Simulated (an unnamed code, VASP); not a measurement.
## TaCuTe2 in VASP and in the unnamed code

```
Ta Cu Te
1.0
     3.73631    0.00000    0.00000
    -1.86815    3.23574    0.00000
     0.00000    0.00000   14.38134
Ta Cu Te
2 2 4
Cartesian
  1.8682 1.0786 1.8102
  0.0000 2.1572 9.0009
  1.8682 1.0786 5.4055
  0.0000 2.1572 12.5962
  0.0000 0.0000 0.0000
  0.0000 2.1572 3.6204
  0.0000 0.0000 7.1907
  1.8682 1.0786 10.8111
```

Alike in both runs: task single point; functional PBE; k mesh 6 × 6 × 2; occupations gaussian, width 0.1 eV; no spin polarisation.

```csv
,VASP,unnamed code
version,VASP 6.6.1,unnamed code
potentials or method,"VASP PAW PBE potentials, release 64 (Ta_pv, Cu, Te)","scalar-relativistic, plane waves, PAW"
plane-wave cutoff (eV),600,420
valence electrons in the cell,68,128
```

The unnamed code gave:

```
gap on the k mesh at the Fermi level (eV)                     : none
pressure (GPa)                                                : 1.1
traceless stress, the component that is largest in VASP (GPa) : 2.59
rms of the force components (eV/Å)                            : 0.292
```

Task: Which values does VASP return?

Result: gap on the k mesh at the Fermi level (eV): none; pressure (GPa): 1.2; traceless stress, the component that is largest in VASP (GPa): 2.60; rms of the force components (eV/Å): 0.289.

Atom by atom the forces differ by 0.003 eV/Å (rms over components). A gap of «none» marks a metal or a gap that the smearing closes. VASP's potentials hold 68 valence electrons a cell and the unnamed code's 128, so a difference there can come from the potentials and not from the codes.

Neither program's run includes spin-orbit coupling.

Time and hardware:

|  | VASP | unnamed code |
| --- | --- | --- |
| wall time | not given | 15 s |
| run on | 1 core | 1 thread |
| processor | Intel Xeon 8259CL | Arm Neoverse V2 |
| launch command | `mpirun -np 1 vasp_std > vasp.out` | `dft run input.yaml --threads 1 --pin off --max-ram 2560MiB --backend cpu --events-out ev --progress --plain --runs-dir out` |

Each time is that of a single run on a shared host, so it is rough. A run may also have computed things that aren't shown. The unnamed code was a development build. These times show the scale of the cost.
